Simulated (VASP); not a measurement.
# SmAl2F (Pmm2) in VASP: single point with PBE

Aim: the single point of SmAl2F with PBE.

Program: VASP 6.6.1. These are calculated values, not measurements. Logs are shortened: lines on timing, memory, paths and dates and some standing lists are left out, and cuts for length are marked.

## (1) The cell of the first run

The structure is orthorhombic, space group Pmm2 (No. 25). The conventional cell has a = 3.216 Å, b = 3.712 Å, c = 6.659 Å, α = 90.00°, β = 90.00°, γ = 90.00°. Sm (site symmetry mm2) has 4 F at 2.46 Å and 2 Sm at 3.22 Å and 4 Al at 3.24 to 3.26 Å within 3.3 Å. Al (site symmetry mm2) has 8 Al at 2.72 to 3.71 Å and 2 F at 3.23 Å and 2 Sm at 3.26 Å within 3.8 Å. Al (site symmetry mm2) has 8 Al at 2.72 to 3.71 Å and 2 Sm at 3.24 Å and 2 F at 3.27 Å within 3.8 Å. F (site symmetry mm2) has 4 Sm at 2.46 Å and 2 F at 3.22 Å and 4 Al at 3.23 to 3.27 Å within 3.3 Å.

The cell was generated, and may not be a known phase.

## (2) Single point, PBE

INCAR

```
ALGO = Normal
EDIFF = 1E-6
ENCUT = 600
GGA = PE
GGA_COMPAT = False
ISIF = 2
ISMEAR = 0
LASPH = True
LCHARG = True
LELF = True
LMAXMIX = 6
LREAL = False
LVHAR = True
LWAVE = False
NBANDS = 22
NELM = 200
PREC = Accurate
SIGMA = 0.2
```

KPOINTS

```
k-points
0
Gamma
  7 5 3
```

POSCAR

```
SmAl2F
1.0
    3.2161075456      0.0000000000      0.0000000000
    0.0000000000      3.7115259599      0.0000000000
    0.0000000000      0.0000000000      6.6592992402
Sm Al F
1 2 1
Direct
    0.0000000000      0.5000000000      0.4901864904
    0.0000000000      0.0000000000      0.0880377792
    0.5000000000      0.5000000000      0.9127160088
    0.5000000000      0.0000000000      0.5090596915
```

Potentials or basis: VASP PAW PBE potentials, release 64 (Sm, Al, F).

Run with:

```console
$ cat potpaw_PBE.64/Sm/POTCAR potpaw_PBE.64/Al/POTCAR potpaw_PBE.64/F/POTCAR > POTCAR
$ mpirun -np 1 vasp_std > vasp.out
```

OUTCAR:

```text
EDIFF = 1E-6
   ENCUT = 600
   GGA = PE
   ISIF = 2
   ISMEAR = 0
   LASPH = True
   LREAL = False
   NELM = 200
   PREC = Accurate

 ion  position               nearest neighbor table
   1  0.000  0.500  0.490-   4 2.46   4 2.46   4 2.46   4 2.46   3 3.24   3 3.24   2 3.26   2 3.26

   2  0.000  0.000  0.088-   3 2.72   3 2.72   3 2.72   3 2.72   1 3.26   1 3.26
   3  0.500  0.500  0.913-   2 2.72   2 2.72   2 2.72   2 2.72   1 3.24   1 3.24
   4  0.500  0.000  0.509-   1 2.46   1 2.46   1 2.46   1 2.46

  LATTYP: Found a simple orthorhombic cell.
 ALAT       =     3.2161075456
 B/A-ratio  =     1.1540428631
 C/A-ratio  =     2.0706083816

  Lattice vectors:

 A1 = (   3.2161075456,   0.0000000000,   0.0000000000)
 A2 = (   0.0000000000,   3.7115259599,   0.0000000000)
 A3 = (   0.0000000000,   0.0000000000,   6.6592992402)

Analysis of symmetry for initial positions (statically):
=====================================================================
 Subroutine PRICEL returns:
 Original cell was already a primitive cell.

 Routine SETGRP: Setting up the symmetry group for a
 simple orthorhombic supercell.

 Subroutine GETGRP returns: Found  4 space group operations
 (whereof  4 operations were pure point group operations)
 out of a pool of  8 trial point group operations.

The static configuration has the point symmetry C_2v.

Analysis of symmetry for dynamics (positions and initial velocities):
=====================================================================
 Subroutine PRICEL returns:
 Original cell was already a primitive cell.

 Routine SETGRP: Setting up the symmetry group for a
 simple orthorhombic supercell.

 Subroutine GETGRP returns: Found  4 space group operations
 (whereof  4 operations were pure point group operations)
 out of a pool of  8 trial point group operations.

The dynamic configuration has the point symmetry C_2v.

 Subroutine INISYM returns: Found  4 space group operations
 (whereof  4 operations are pure point group operations),
 and found     1 'primitive' translations

----------------------------------------------------------------------------------------

                                     Primitive cell

  volume of cell :      79.4898

  direct lattice vectors                    reciprocal lattice vectors
     3.216107546  0.000000000  0.000000000     0.310934876  0.000000000  0.000000000
     0.000000000  3.711525960  0.000000000     0.000000000  0.269430959  0.000000000
     0.000000000  0.000000000  6.659299240     0.000000000  0.000000000  0.150165950

  length of vectors
     3.216107546  3.711525960  6.659299240     0.310934876  0.269430959  0.150165950

  position of ions in fractional coordinates (direct lattice)
     0.000000000  0.500000000  0.490186490
     0.000000000  0.000000000  0.088037779
     0.500000000  0.500000000  0.912716009
     0.500000000  0.000000000  0.509059691

  ion indices of the primitive-cell ions
   primitive index   ion index
                 1           1
                 2           2
                 3           3
                 4           4

----------------------------------------------------------------------------------------

 KPOINTS: k-points

Automatic generation of k-mesh.
 Grid dimensions read from file:
 generate k-points for:    7    5    3

 Generating k-lattice:

  Cartesian coordinates                     Fractional coordinates (reciprocal lattice)
     0.044419268  0.000000000  0.000000000     0.142857143  0.000000000  0.000000000
     0.000000000  0.053886192  0.000000000     0.000000000  0.200000000  0.000000000
     0.000000000  0.000000000  0.050055317     0.000000000  0.000000000  0.333333333

  Length of vectors
     0.044419268  0.053886192  0.050055317

  Shift w.r.t. Gamma in fractional coordinates (k-lattice)
     0.000000000  0.000000000  0.000000000

 Subroutine IBZKPT returns following result:
 ===========================================

 Found     24 irreducible k-points:

 Following reciprocal coordinates:
            Coordinates               Weight
  0.000000  0.000000  0.000000      1.000000
  0.142857  0.000000  0.000000      2.000000
  0.285714  0.000000  0.000000      2.000000
  0.428571  0.000000  0.000000      2.000000
  0.000000  0.200000  0.000000      2.000000
  0.142857  0.200000  0.000000      4.000000
[... 16 lines left out ...]
  0.285714  0.400000  0.333333      8.000000
  0.428571  0.400000  0.333333      8.000000
   k-points           NKPTS =     24   k-points in BZ     NKDIM =     24   number of bands    NBANDS=     22
   number of dos      NEDOS =    301   number of ions     NIONS =      4
   total plane-waves  NPLWV =  45360
   dimension x,y,z NGX =    28 NGY =   30 NGZ =   54
   dimension x,y,z NGXF=    56 NGYF=   60 NGZF=  108
   ions per type =               1   2   1
   NGX,Y,Z   is equivalent  to a cutoff of  14.47, 13.44, 13.48 a.u.
   NGXF,Y,Z  is equivalent  to a cutoff of  28.95, 26.88, 26.96 a.u.
 SYSTEM =  unknown system
   PREC   = accura    normal or accurate (medium, high low for compatibility)
   ISTART =      0    job   : 0-new  1-cont  2-samecut
   ICHARG =      2    charge: 1-file 2-atom 10-const
   ISPIN  =      1    spin polarized calculation?
   LNONCOLLINEAR =      F non collinear calculations
   LSORBIT =      F    spin-orbit coupling
   LASPH  =      T    aspherical Exc in radial PAW
   ENCUT  =  600.0 eV  44.10 Ry    6.64 a.u.   6.42  7.41 13.30*2*pi/ulx,y,z
   NELM   =    200;   NELMIN=  2; NELMDL= -5     # of ELM steps
   EDIFF  = 0.1E-05   stopping-criterion for ELM
   LREAL  =      F    real-space projection
   EDIFFG = 0.1E-04   stopping-criterion for IOM
   NSW    =      0    number of steps for IOM
   IBRION =     -1    ionic relax: 0-MD 1-quasi-New 2-CG
   NFREE  =      0    steps in history (QN), initial steepest desc. (CG)
   ISIF   =      2    stress and relaxation
   ISYM   =      2    0-nonsym 1-usesym 2-fastsym
   POTIM  = 0.5000    time-step for ionic-motion
   TEBEG  =    0.0;   TEEND  =   0.0 temperature during run
   PSTRESS=    0.0 pullay stress
   NELECT =      29.0000    total number of electrons
   NUPDOWN=      -1.0000    fix difference up-down
   EMIN   =  10.00;   EMAX   =-10.00  energy-range for DOS
   EFERMI =   0.00;   METHOD = LEGACY
   ISMEAR =     0;   SIGMA  =   0.20  broadening in eV -4-tet -1-fermi 0-gaus
   EFERMI_NEDOS =   21; number of points for ismear=-14 and -15
   IALGO  =     38    algorithm
   IMIX   =      4    mixing-type and parameters
     AMIX     =   0.40;   BMIX     =  1.00
     AMIX_MAG =   1.60;   BMIX_MAG =  1.00
  volume/ion in A,a.u.               =      19.87       134.11
  Fermi-wavevector in a.u.,A,eV,Ry     =   1.169778  2.210561 18.617964  1.368382
  Thomas-Fermi vector in A             =   2.306246
   LORBIT       =      0    0 simple, 1 ext, 2 COOP (PROOUT), +10 PAW based schemes
   GGA     = PE    functional components
   LHFCALC =     F    Hartree Fock is set to
   AEXX    =    0.0000 exact exchange contribution
   IVDW    =     0    specifies the selected vdW correction
   LEPSILON=     F    determine dielectric tensor
   LRPA    =     F    only Hartree local field effects (RPA)
 non-spin polarized calculation
 Gauss-broadening in eV      SIGMA  =   0.20
  energy-cutoff  :      600.00
  volume of cell :       79.49
 maximum number of plane-waves:      2677
 NGX is ok and might be reduce to    28
   NGX = 13   NGY = 15   NGZ = 27

 number of electron      28.9999992 magnetization

 Free energy of the ion-electron system (eV)
  ---------------------------------------------------
  ext. energy  EPLUGINS =         0.00000000
  ---------------------------------------------------
  free energy    TOTEN  =       -18.45282015 eV

  energy without entropy =      -17.90556021  energy(sigma->0) =      -18.17919018

 E-fermi :   4.7607     XC(G=0):  -9.8281

 val. band max:        4.7606065783   @ k =   0.4286   0.2000   0.3333
 cond. band min:       4.7613570392   @ k =   0.1429   0.2000   0.3333
 fundamental gap:      0.0007504609
 Fermi energy:         4.7607355240

 k-point     1 :       0.0000    0.0000    0.0000
  band No.  band energies     occupation
      1     -35.0323      2.00000
      2     -20.6405      2.00000
      3     -14.8035      2.00000
      4     -14.7294      2.00000
      5     -14.1827      2.00000
      6      -3.7841      2.00000
[... 14 lines left out ...]
     21       6.9734      0.00000
     22       7.4225      0.00000

 k-point     2 :       0.1429    0.0000    0.0000
  band No.  band energies     occupation
      1     -35.0032      2.00000
      2     -20.6920      2.00000
      3     -14.7663      2.00000
      4     -14.6746      2.00000
      5     -14.3435      2.00000
      6      -3.5021      2.00000
[... 14 lines left out ...]
     21       6.3682      0.00000
     22       7.6132      0.00000

 k-point     3 :       0.2857    0.0000    0.0000
  band No.  band energies     occupation
      1     -34.9366      2.00000
      2     -20.8170      2.00000
      3     -14.6953      2.00000
      4     -14.6504      2.00000
      5     -14.5475      2.00000
      6      -2.9003      2.00000
[... 14 lines left out ...]
     21       6.9197      0.00000
     22       7.3305      0.00000
[... 476 lines left out ...]
 k-point    23 :       0.2857    0.4000    0.3333
  band No.  band energies     occupation
      1     -34.9045      2.00000
      2     -20.8292      2.00000
      3     -15.0875      2.00000
      4     -14.6551      2.00000
      5     -14.6266      2.00000
      6      -2.5189      2.00000
[... 14 lines left out ...]
     21       6.4758      0.00000
     22       7.2106      0.00000

 k-point    24 :       0.4286    0.4000    0.3333
  band No.  band energies     occupation
      1     -34.8545      2.00000
      2     -20.7197      2.00000
      3     -15.5074      2.00000
      4     -14.9213      2.00000
      5     -14.5615      2.00000
      6      -2.1717      2.00000
[... 14 lines left out ...]
     21       5.8358      0.00000
     22       6.3129      0.00000

------------------------ aborting loop because EDIFF is reached ----------------------------------------

  FORCE on cell =-STRESS in cart. coord.  units (eV):
  Direction    XX          YY          ZZ          XY          YZ          ZX
  --------------------------------------------------------------------------------------
  -------------------------------------------------------------------------------------
  Total       -0.1859341     -0.1036550     -0.0152466      0.0000000      0.0000000      0.0000000
  in kB       -3.7476415     -2.0892445     -0.3073064      0.0000000      0.0000000      0.0000000
  external PRESSURE =      -2.0480641 kB  Pullay stress =       0.0000000 kB

 VOLUME and BASIS-vectors are now :
 -----------------------------------------------------------------------------
  energy-cutoff  :      600.00
  volume of cell :       79.49
      direct lattice vectors                 reciprocal lattice vectors
     3.216107546  0.000000000  0.000000000     0.310934876  0.000000000  0.000000000
     0.000000000  3.711525960  0.000000000     0.000000000  0.269430959  0.000000000
     0.000000000  0.000000000  6.659299240     0.000000000  0.000000000  0.150165950

 POSITION                                       TOTAL-FORCE (eV/Angst)
 -----------------------------------------------------------------------------------
      0.00000      1.85576      3.26430         0.000000      0.000000     -0.017074
      0.00000      0.00000      0.58627         0.000000      0.000000     -0.131749
      1.60805      1.85576      6.07805         0.000000      0.000000      0.154054
      1.60805      0.00000      3.38998         0.000000      0.000000     -0.005231
 -----------------------------------------------------------------------------------
    total drift:                                0.000000      0.000000      0.000505

  FREE ENERGIE OF THE ION-ELECTRON SYSTEM (eV)
  ---------------------------------------------------
  free  energy   TOTEN  =       -18.4528201510 eV

  energy  without entropy=      -17.9055602079  energy(sigma->0) =      -18.17919018
```

Wall time 1.7 min (1 thread of Intel Xeon (Emerald Rapids), shared host); peak memory 0.24 GiB.

What came out:

```
Free energy            : -18.4528 eV
Pressure               : -0.2 GPa
Largest force          : 0.154 eV/Å
Band gap on the k mesh : zero (an odd number of electrons rules out a gap without spin polarisation)
```

Forces in eV/Å, atoms in the order of the input:
```
Sm   0.000  0.000 -0.017
Al   0.000  0.000 -0.132
Al   0.000  0.000  0.154
F    0.000  0.000 -0.005
```

Caveat: spin-orbit coupling is left out, which moves the levels of the heavy elements; the run has no spin polarisation; semilocal functionals describe open f shells poorly, which spoils levels, moments and volumes. Spin polarisation is off, so any magnetic state and its effect on volume and gap are missing.
